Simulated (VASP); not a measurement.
# Fe (Im-3m) in VASP: notebook

The runs below take Fe through single point, relaxation of cell and atoms, with PBEsol.

All numbers are computed with VASP 6.6.1; they aren't measurements. Logs are shortened: lines on timing, memory, paths and dates and some standing lists are left out, and cuts for length are marked.

## 1. The cell of the first run

It takes space group Im-3m (No. 229, cubic). The conventional cell has a = 2.786 Å, b = 2.786 Å, c = 2.786 Å, α = 90.00°, β = 90.00°, γ = 90.00°. Fe (site symmetry m-3m) has 14 Fe at 2.41 to 2.79 Å within 3.2 Å.

## 2. Single point, PBEsol, collinear spin, ferromagnetic start

File INCAR:

```
SYSTEM = Fe
ALGO = Normal
EDIFF = 1E-6
ENCUT = 600
GGA = PS
GGA_COMPAT = .False.
ISIF = 2
ISMEAR = 1
ISPIN = 2
LASPH = .True.
LCHARG = .False.
LMAXMIX = 4
LORBIT = 11
LREAL = .False.
LWAVE = .False.
MAGMOM = 3.5
NBANDS = 14
NELM = 200
PREC = Accurate
SIGMA = 0.05
```

File KPOINTS:

```
k-points
0
Gamma
  12 12 12
  0 0 0
```

File POSCAR:

```
Fe
1.0
   -1.3928548223      1.3928548223      1.3928548223
    1.3928548223     -1.3928548223      1.3928548223
    1.3928548223      1.3928548223     -1.3928548223
Fe
1
Direct
    0.0000000000      0.0000000000      0.0000000000
```

Potentials or basis: VASP PAW PBE potentials, release 64 (Fe).

Started as:

```
cat potpaw_PBE.64/Fe/POTCAR > POTCAR
mpirun -np 1 vasp_std > vasp.out
```

OUTCAR:

```text
SYSTEM = Fe
   EDIFF = 1E-6
   ENCUT = 600
   GGA = PS
   ISIF = 2
   ISMEAR = 1
   ISPIN = 2
   LASPH = .True.
   LORBIT = 11
   LREAL = .False.
   NELM = 200
   PREC = Accurate

 ion  position               nearest neighbor table
   1  0.000  0.000  0.000-

  LATTYP: Found a body centered cubic cell.
 ALAT       =     2.7857096446

  Lattice vectors:

 A1 = (  -1.3928548223,   1.3928548223,   1.3928548223)
 A2 = (   1.3928548223,  -1.3928548223,   1.3928548223)
 A3 = (   1.3928548223,   1.3928548223,  -1.3928548223)

Analysis of symmetry for initial positions (statically):
=====================================================================
 Subroutine PRICEL returns:
 Original cell was already a primitive cell.

 Routine SETGRP: Setting up the symmetry group for a
 body centered cubic supercell.

 Subroutine GETGRP returns: Found 48 space group operations
 (whereof 48 operations were pure point group operations)
 out of a pool of 48 trial point group operations.

The static configuration has the point symmetry O_h .

Analysis of symmetry for dynamics (positions and initial velocities):
=====================================================================
 Subroutine PRICEL returns:
 Original cell was already a primitive cell.

 Routine SETGRP: Setting up the symmetry group for a
 body centered cubic supercell.

 Subroutine GETGRP returns: Found 48 space group operations
 (whereof 48 operations were pure point group operations)
 out of a pool of 48 trial point group operations.

The dynamic configuration has the point symmetry O_h .

Analysis of structural, dynamic, and magnetic symmetry:
=====================================================================
 Subroutine PRICEL returns:
 Original cell was already a primitive cell.

 Routine SETGRP: Setting up the symmetry group for a
 body centered cubic supercell.

 Subroutine GETGRP returns: Found 48 space group operations
 (whereof 48 operations were pure point group operations)
 out of a pool of 48 trial point group operations.

The overall configuration has the point symmetry O_h .

 Subroutine INISYM returns: Found 48 space group operations
 (whereof 48 operations are pure point group operations),
 and found     1 'primitive' translations

----------------------------------------------------------------------------------------

                                     Primitive cell

  volume of cell :      10.8088

  direct lattice vectors                    reciprocal lattice vectors
    -1.392854822  1.392854822  1.392854822     0.000000000  0.358974957  0.358974957
     1.392854822 -1.392854822  1.392854822     0.358974957  0.000000000  0.358974957
     1.392854822  1.392854822 -1.392854822     0.358974957  0.358974957  0.000000000

  length of vectors
     2.412495320  2.412495320  2.412495320     0.507667253  0.507667253  0.507667253

  position of ions in fractional coordinates (direct lattice)
     0.000000000  0.000000000  0.000000000

  ion indices of the primitive-cell ions
   primitive index   ion index
                 1           1

----------------------------------------------------------------------------------------

 KPOINTS: k-points

Automatic generation of k-mesh.
 Grid dimensions read from file:
 generate k-points for:   12   12   12

 Generating k-lattice:

  Cartesian coordinates                     Fractional coordinates (reciprocal lattice)
     0.000000000  0.029914580  0.029914580     0.083333333  0.000000000  0.000000000
     0.029914580  0.000000000  0.029914580     0.000000000  0.083333333  0.000000000
     0.029914580  0.029914580  0.000000000     0.000000000  0.000000000  0.083333333

  Length of vectors
     0.042305604  0.042305604  0.042305604

  Shift w.r.t. Gamma in fractional coordinates (k-lattice)
     0.000000000  0.000000000  0.000000000

 Subroutine IBZKPT returns following result:
 ===========================================

 Found     72 irreducible k-points:

 Following reciprocal coordinates:
            Coordinates               Weight
  0.000000  0.000000  0.000000      1.000000
  0.083333  0.000000  0.000000     12.000000
  0.166667  0.000000  0.000000     12.000000
  0.250000  0.000000  0.000000     12.000000
  0.333333  0.000000  0.000000     12.000000
  0.416667  0.000000  0.000000     12.000000
[... 16 lines left out ...]
  0.333333  0.083333  0.083333     24.000000
  0.416667  0.083333  0.083333     12.000000
 [... further k-points ...]
   k-points           NKPTS =     72   k-points in BZ     NKDIM =     72   number of bands    NBANDS=     14
   number of dos      NEDOS =    301   number of ions     NIONS =      1
   total plane-waves  NPLWV =   8000
   dimension x,y,z NGX =    20 NGY =   20 NGZ =   20
   dimension x,y,z NGXF=    40 NGYF=   40 NGZF=   40
   ions per type =               1
   NGX,Y,Z   is equivalent  to a cutoff of  13.78, 13.78, 13.78 a.u.
   NGXF,Y,Z  is equivalent  to a cutoff of  27.56, 27.56, 27.56 a.u.
 SYSTEM =  Fe
   PREC   = accura    normal or accurate (medium, high low for compatibility)
   ISTART =      0    job   : 0-new  1-cont  2-samecut
   ICHARG =      2    charge: 1-file 2-atom 10-const
   ISPIN  =      2    spin polarized calculation?
   LNONCOLLINEAR =      F non collinear calculations
   LSORBIT =      F    spin-orbit coupling
   LASPH  =      T    aspherical Exc in radial PAW
   ENCUT  =  600.0 eV  44.10 Ry    6.64 a.u.   4.82  4.82  4.82*2*pi/ulx,y,z
   NELM   =    200;   NELMIN=  2; NELMDL= -5     # of ELM steps
   EDIFF  = 0.1E-05   stopping-criterion for ELM
   LREAL  =      F    real-space projection
   EDIFFG = 0.1E-04   stopping-criterion for IOM
   NSW    =      0    number of steps for IOM
   IBRION =     -1    ionic relax: 0-MD 1-quasi-New 2-CG
   NFREE  =      0    steps in history (QN), initial steepest desc. (CG)
   ISIF   =      2    stress and relaxation
   ISYM   =      2    0-nonsym 1-usesym 2-fastsym
   POTIM  = 0.5000    time-step for ionic-motion
   TEBEG  =    0.0;   TEEND  =   0.0 temperature during run
   PSTRESS=    0.0 pullay stress
   NELECT =       8.0000    total number of electrons
   NUPDOWN=      -1.0000    fix difference up-down
   EMIN   =  10.00;   EMAX   =-10.00  energy-range for DOS
   EFERMI =   0.00;   METHOD = LEGACY
   ISMEAR =     1;   SIGMA  =   0.05  broadening in eV -4-tet -1-fermi 0-gaus
   EFERMI_NEDOS =   21; number of points for ismear=-14 and -15
   IALGO  =     38    algorithm
   IMIX   =      4    mixing-type and parameters
     AMIX     =   0.40;   BMIX     =  1.00
     AMIX_MAG =   1.60;   BMIX_MAG =  1.00
  volume/ion in A,a.u.               =      10.81        72.94
  Fermi-wavevector in a.u.,A,eV,Ry     =   1.480854  2.798409 29.836614  2.192929
  Thomas-Fermi vector in A             =   2.594837
   LORBIT       =     11    0 simple, 1 ext, 2 COOP (PROOUT), +10 PAW based schemes
   GGA     = PS    functional components
   LHFCALC =     F    Hartree Fock is set to
   AEXX    =    0.0000 exact exchange contribution
   IVDW    =     0    specifies the selected vdW correction
   LEPSILON=     F    determine dielectric tensor
   LRPA    =     F    only Hartree local field effects (RPA)
 spin polarized calculation
 Methfessel and Paxton  Order N= 1 SIGMA  =   0.05
  energy-cutoff  :      600.00
  volume of cell :       10.81
 maximum number of plane-waves:       370
   NGX =  9   NGY =  9   NGZ =  9

 number of electron       8.0000000 magnetization       2.0733276

 Free energy of the ion-electron system (eV)
  ---------------------------------------------------
  ext. energy  EPLUGINS =         0.00000000
  ---------------------------------------------------
  free energy    TOTEN  =        -8.92068282 eV

  energy without entropy =       -8.92076486  energy(sigma->0) =       -8.92071017

 E-fermi :   6.1593     XC(G=0): -13.5671

 val. band max:        6.1537239569   @ k =   0.4167   0.0000   0.0000
 cond. band min:       6.1644655095   @ k =  -0.3333   0.4167   0.2500
 fundamental gap:      0.0107415526
 Fermi energy:         6.1592800251

 spin component 1

 k-point     1 :       0.0000    0.0000    0.0000
  band No.  band energies     occupation
      1      -2.6194      1.00000
      2       3.7826      1.00000
      3       3.7826      1.00000
      4       3.7826      1.00000
      5       5.1344      1.00000
      6       5.1344      1.00000
      7      31.6186      0.00000
      8      31.6186      0.00000
      9      31.6186      0.00000
     10      37.0458      0.00000
     11      37.0458      0.00000
     12      39.6103      0.00000
     13      39.6103      0.00000
     14      39.6103      0.00000

 k-point     2 :       0.0833    0.0000    0.0000
  band No.  band energies     occupation
      1      -2.3214      1.00000
      2       3.6977      1.00000
      3       3.7731      1.00000
      4       3.9490      1.00000
      5       5.0529      1.00000
      6       5.1415      1.00000
      7      29.9064      0.00000
      8      31.1911      0.00000
      9      31.4603      0.00000
     10      36.2467      0.00000
     11      36.8106      0.00000
     12      37.0786      0.00000
     13      38.3434      0.00000
     14      40.3548      0.00000
[... 343 lines left out ...]
      1       1.3825      1.00000
      2       2.6148      1.00000
      3       4.3052      1.00000
      4       5.2186      1.00000
      5       5.3358      1.00000
      6       8.1525      0.00000
      7      15.7007      0.00000
      8      22.6782      0.00000
      9      24.3869      0.00000
     10      33.6190      0.00000
     11      38.1683      0.00000
     12      42.2416      0.00000
     13      43.6879      0.00000
     14      50.5774      0.00000

 k-point    24 :       0.4167    0.0833    0.0833
  band No.  band energies     occupation
      1       1.3633      1.00000
      2       2.5535      1.00000
      3       4.7853      1.00000
      4       5.2518      1.00000
      5       5.3560      1.00000
      6       9.0552      0.00000
      7      14.0540      0.00000
      8      22.4003      0.00000
      9      23.9939      0.00000
     10      33.5255      0.00000
     11      38.1549      0.00000
     12      42.0972      0.00000
     13      46.0797      0.00000
     14      48.2819      0.00000

 [... further k-points ...]

 spin component 2

 k-point     1 :       0.0000    0.0000    0.0000
  band No.  band energies     occupation
      1      -2.3674      1.00000
      2       5.5825      1.00000
      3       5.5826      1.00000
      4       5.5826      1.00000
      5       7.6949      0.00000
      6       7.6950      0.00000
      7      31.5318      0.00000
      8      31.5318      0.00000
      9      31.5318      0.00000
     10      37.3607      0.00000
     11      37.3607      0.00000
     12      40.3073      0.00000
     13      40.3073      0.00000
     14      40.3073      0.00000

 k-point     2 :       0.0833    0.0000    0.0000
  band No.  band energies     occupation
      1      -2.0676      1.00000
      2       5.4828      1.00000
      3       5.5632      1.00000
      4       5.7618      1.00000
      5       7.5893      0.00000
      6       7.7028      0.00000
      7      30.0482      0.00000
      8      31.1842      0.00000
      9      31.4629      0.00000
     10      36.6265      0.00000
     11      37.6472      0.00000
     12      37.8117      0.00000
     13      38.6789      0.00000
     14      40.9780      0.00000
[... 343 lines left out ...]
      1       2.5109      1.00000
      2       4.1974      1.00000
      3       5.3408      1.00000
      4       7.6297      0.00000
      5       7.9526      0.00000
      6       9.7194      0.00000
      7      16.7679      0.00000
      8      23.1470      0.00000
      9      25.0357      0.00000
     10      33.8898      0.00000
     11      38.7903      0.00000
     12      42.4528      0.00000
     13      43.9859      0.00000
     14      51.3790      0.00000

 k-point    24 :       0.4167    0.0833    0.0833
  band No.  band energies     occupation
      1       2.6214      1.00000
      2       4.1238      1.00000
      3       5.7965      1.00000
      4       7.6665      0.00000
      5       7.9841      0.00000
      6      10.3478      0.00000
      7      15.3204      0.00000
      8      22.8600      0.00000
      9      24.6245      0.00000
     10      33.8259      0.00000
     11      38.7983      0.00000
     12      42.2460      0.00000
     13      46.2348      0.00000
     14      49.1572      0.00000

 [... further k-points ...]

------------------------ aborting loop because EDIFF is reached ----------------------------------------

  FORCE on cell =-STRESS in cart. coord.  units (eV):
  Direction    XX          YY          ZZ          XY          YZ          ZX
  --------------------------------------------------------------------------------------
  -------------------------------------------------------------------------------------
  Total       -0.0217430     -0.0217430     -0.0217430      0.0000000      0.0000000      0.0000000
  in kB       -3.2229373     -3.2229373     -3.2229373      0.0000000      0.0000000      0.0000000
  external PRESSURE =      -3.2229373 kB  Pullay stress =       0.0000000 kB

 VOLUME and BASIS-vectors are now :
 -----------------------------------------------------------------------------
  energy-cutoff  :      600.00
  volume of cell :       10.81
      direct lattice vectors                 reciprocal lattice vectors
    -1.392854822  1.392854822  1.392854822     0.000000000  0.358974957  0.358974957
     1.392854822 -1.392854822  1.392854822     0.358974957  0.000000000  0.358974957
     1.392854822  1.392854822 -1.392854822     0.358974957  0.358974957  0.000000000

 POSITION                                       TOTAL-FORCE (eV/Angst)
 -----------------------------------------------------------------------------------
      0.00000      0.00000      0.00000         0.000000      0.000000      0.000000
 -----------------------------------------------------------------------------------
    total drift:                               -0.000000     -0.000000      0.000000

  FREE ENERGIE OF THE ION-ELECTRON SYSTEM (eV)
  ---------------------------------------------------
  free  energy   TOTEN  =        -8.9206828226 eV

  energy  without entropy=       -8.9207648606  energy(sigma->0) =       -8.92071017

 total charge

# of ion       s       p       d       tot
------------------------------------------
    1        0.512   0.595   6.273   7.380

 magnetization (x)

# of ion       s       p       d       tot
------------------------------------------
    1       -0.012  -0.054   2.122   2.056
```

It took 19 s on 1 thread of AMD EPYC 7R13 (Zen 3), shared host; peak memory 0.11 GiB.

What came out:

```yaml
Free_energy: -8.9207 eV
Pressure: -0.3 GPa
Net_moment: 2.07 μB per cell
Site_moments: Fe +2.06 μB
Valence_electrons_inside_the_program's_atomic_spheres: Fe 7.38
```

Levels at points of the mesh, in eV from the Fermi level:
Spin up:
```
           k point  band 1  band 2  band 3  band 4  band 5  band 6  band 7  band 8  band 9  band 10
(0.00, 0.00, 0.00)   -8.78   -2.38   -2.38   -2.38   -1.02   -1.02   25.46   25.46   25.46    30.89
(0.50, 0.00, 0.00)   -5.20   -3.56   -0.96   -0.81    0.46    0.54    7.82   18.75   20.97    24.20
(0.50, 0.50, 0.50)   -5.12   -5.12    0.25    0.25    0.25   10.24   10.24   10.24   16.17    16.17
```
Spin down:
```tsv
k point	band 1	band 2	band 3	band 4	band 5	band 6
(0.00, 0.00, 0.00)	-8.53	-0.58	-0.58	-0.58	1.54	1.54
(0.50, 0.00, 0.00)	-3.96	-1.94	0.68	1.41	1.81	2.63
(0.50, 0.50, 0.50)	-3.42	-3.42	2.31	2.31	2.31	10.58
```

Caveat: the PAW data sets were made with another functional, which shifts forces and pressure a little.

(Continued in part 2 of 2.)
